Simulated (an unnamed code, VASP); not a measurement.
## NiO in VASP and in the unnamed code

Contents of POSCAR:

```
NiO
1.0
    0.0000000000      2.0913095100      2.0913095100
    2.0913095100      0.0000000000      2.0913095100
    2.0913095100      2.0913095100      0.0000000000
Ni O
1 1
Direct
    0.0000000000      0.0000000000      0.0000000000
    0.5000000000      0.5000000000      0.5000000000
```

INCAR.step1

```
SYSTEM = NiO
ALGO = Normal
EDIFF = 1E-5
ENCUT = 770
GGA = PE
GGA_COMPAT = .FALSE.
ISMEAR = 0
ISPIN = 2
LASPH = .TRUE.
LCHARG = .FALSE.
LDAU = .TRUE.
LDAUJ = 0 0
LDAUL = 2 -1
LDAUTYPE = 2
LDAUU = 2 0
LMAXMIX = 4
LREAL = .FALSE.
LWAVE = .TRUE.
MAGMOM = 1.9 0.22
NBANDS = 23
NELM = 200
PREC = Accurate
SIGMA = 0.05
```

Contents of INCAR.step2:

```
SYSTEM = NiO
ALGO = Normal
EDIFF = 1E-6
ENCUT = 770
GGA_COMPAT = .FALSE.
ISIF = 2
ISMEAR = 0
ISPIN = 2
ISTART = 1
LASPH = .TRUE.
LCHARG = .TRUE.
LDAU = .TRUE.
LDAUJ = 0 0
LDAUL = 2 -1
LDAUPRINT = 1
LDAUTYPE = 2
LDAUU = 2 0
LELF = .TRUE.
LMAXMIX = 4
LMIXTAU = .TRUE.
LORBIT = 11
LREAL = .FALSE.
LVHAR = .TRUE.
LWAVE = .FALSE.
MAGMOM = 1.9 0.22
METAGGA = R2SCAN
NBANDS = 23
NELM = 200
PREC = Accurate
SIGMA = 0.05
```

Contents of KPOINTS:

```
k-points
0
G
  8 8 8
  0 0 0
```

Input for the unnamed code:

```yaml
crystal:
  lattice:
    - [0.0, 2.09130951, 2.09130951]
    - [2.09130951, 0.0, 2.09130951]
    - [2.09130951, 2.09130951, 0.0]
  atoms:
    - { symbol: Ni, position: [0.0, 0.0, 0.0], spin: 0.3 }
    - { symbol: O, position: [0.5, 0.5, 0.5] }
basis:
  ecutwfc: 500
  ecutrho_ratio: 4
kpoints:
  mp_grid: { grid: [8, 8, 8] }
hamiltonian:
  xc: r2scan
  hubbard:
    sites:
      - { site: 0, l: d, u_eff: 2.0, starting_ns: [{ spin: up, occupation_matrix: s0up }, { spin: down, occupation_matrix: s0down }] }
    occupation_matrices:
      s0up:
        matrix:
          - [0.97, 0.0, 0.0, 0.0, 0.0]
          - [0.0, 0.97, 0.0, 0.0, 0.0]
          - [0.0, 0.0, 0.97, 0.0, 0.0]
          - [0.0, 0.0, 0.0, 0.97, 0.0]
          - [0.0, 0.0, 0.0, 0.0, 0.02]
      s0down:
        matrix:
          - [0.97, 0.0, 0.0, 0.0, 0.0]
          - [0.0, 0.02, 0.0, 0.0, 0.0]
          - [0.0, 0.0, 0.97, 0.0, 0.0]
          - [0.0, 0.0, 0.0, 0.97, 0.0]
          - [0.0, 0.0, 0.0, 0.0, 0.97]
    ns_hold: until_converged
scf:
  occupations: { method: gaussian, width: 0.05 }
  lower_state_search: "off"
  max_iter: 150
output:
  forces: true
  stress: true
  eigenvalues: true
  populations: true
  hubbard: { sites: [{ site: 0, l: d }] }
magnetization:
  spin_polarized: true
```

Alike in both runs: task single point; functional r2SCAN; k mesh 8 × 8 × 8; occupations gaussian, width 0.05 eV; collinear spin; Hubbard terms Ni d U = 2.0 eV.

|  | VASP | unnamed code |
| --- | --- | --- |
| version | VASP 6.6.1 | unnamed code |
| potentials or method | VASP PAW PBE potentials, release 64 (Ni_sv_GW, O) | scalar-relativistic, plane waves, PAW |
| plane-wave cutoff (eV) | 770 | 500 |
| valence electrons in the cell | 24 | 24 |

```tsv
	VASP	unnamed code	unnamed code less VASP
pressure (GPa)	1.6	16.0	+14.40
traceless stress, the component that is largest in VASP (GPa)	0.00	7.21	+7.207
net moment per atom (μB)	1.00	1.00	0.000
size of the moment on the site where the two differ most (μB)	1.75	1.72	-0.028
```

VASP's potentials were made for PBE, not for r2SCAN. Site moments also hang on the region over which each program counts them. The programs project onto different local orbitals, so the same U acts differently, and such runs can settle in different states. The unnamed code's warnings: filled band counts differ across k points, specified occupation not kept, stability check not made, symmetry narrowed by occupation matrices.

Cost of the runs:

- unnamed code: 35 s of wall time on 2 threads of an Intel Xeon Platinum 8488C (Sapphire Rapids), started by `dft run input.yaml --threads 2 --pin off --max-ram 3072MiB --backend cpu --events-out ev --progress --plain --runs-dir out`.

Each run was timed once on a shared host, so it is rough. A time includes anything else that the run computed. The unnamed code was a development build.
